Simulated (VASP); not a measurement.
A run of VASP 6.6.1 is set up as follows.

Contents of INCAR:

```
ALGO     = Normal         # electronic algorithm
EDIFF    = 1E-7           # SCF threshold, eV
EDIFFG   = -0.01          # ionic threshold
ENCUT    = 500            # plane-wave cutoff, eV
GGA      = PE             # functional
GGA_COMPAT= False        
IBRION   = 2              # ionic algorithm
ISIF     = 3              # what is computed and relaxed
ISMEAR   = 0              # smearing method
LASPH    = True           # aspherical terms in the spheres
LCHARG   = False          # write CHGCAR
LREAL    = False          # projectors in reciprocal space
LWAVE    = False          # write WAVECAR
NELM     = 120            # most SCF steps
NELMIN   = 4            
NSW      = 100            # ionic steps
PREC     = Accurate       # precision mode
SIGMA    = 0.1            # smearing width, eV
```

Contents of KPOINTS:

```
k-points
0
Gamma
  8 8 8
```

Contents of POSCAR:

```
Al4Cl
1.0
   -3.1119320654      3.1119320654      3.1119320654
    3.1119320654     -3.1119320654      3.1119320654
    3.1119320654      3.1119320654     -3.1119320654
Al Cl
4 1
Direct
    0.0000000000      0.5000000000      0.0000000000
    0.5000000000      0.5000000000      0.5000000000
    0.0000000000      0.0000000000      0.5000000000
    0.5000000000      0.0000000000      0.0000000000
    0.0000000000      0.0000000000      0.0000000000
```

Potentials or basis: VASP PAW PBE potentials, release 64 (Al, Cl).

Command:

```console
$ cat potpaw_PBE.64/Al/POTCAR potpaw_PBE.64/Cl/POTCAR > POTCAR
$ mpirun -np 1 vasp_std > vasp.out
```

(1) Predict the relaxed volume.

(2) What does it give for the space group after relaxing (to 0.1 Å)?

(3) What does it give for the band gap on the k mesh?

Answers

(1) 24.18 Å³/atom.

(2) Im-3m (No. 229).

(3) zero (an odd number of electrons rules out a gap without spin polarisation).

The PBE cell relaxation behind this (5 atoms in its input) took 93 s of wall time on one MPI rank of Intel Xeon 8481C. The host was shared, so the time is rough.
